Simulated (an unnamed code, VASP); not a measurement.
**WS2: VASP beside the unnamed code**

```
W S
1.0
     3.15959    0.00000    0.00000
    -1.57980    2.73629    0.00000
     0.00000    0.00000   23.80376
W S
2 4
Direct
  0.00000 0.00000 0.25525
  0.00000 0.00000 0.52251
  0.33333 0.66667 0.32146
  0.33333 0.66667 0.18905
  0.33333 0.66667 0.58872
  0.33333 0.66667 0.45631
```

Alike in both runs: task single point; functional PBE; dispersion D3(BJ); k mesh 9 × 9 × 1; occupations gaussian, width 0.05 eV; no spin polarisation.

|  | VASP | unnamed code |
| --- | --- | --- |
| version | VASP 6.6.1 | unnamed code |
| potentials or method | VASP PAW PBE potentials, release 64 (W_sv, S), cutoff 400 eV | scalar-relativistic, plane waves, PAW |
| valence electrons in the cell | 52 | 52 |

```tsv
	VASP	unnamed code	unnamed code less VASP
gap on the k mesh at the Fermi level (eV)	1.52	1.51	-0.010
least direct gap on the mesh (eV)	1.89	1.89	-0.002
rms of the force components (eV/Å)	0.079	0.080	+0.0009
```

Neither program's run includes spin-orbit coupling.

Cost of the runs:

- unnamed code: 18 s of wall time on 1 thread of an Arm Neoverse N1, started by `dft run input.yaml --threads 1 --pin off --max-ram 3072MiB --backend cpu --events-out ev --progress --plain --runs-dir out`.

Each time is that of a single run on a shared host, so it is rough. A time includes anything else that the run computed. The unnamed code was a development build. These times show the scale of the cost.
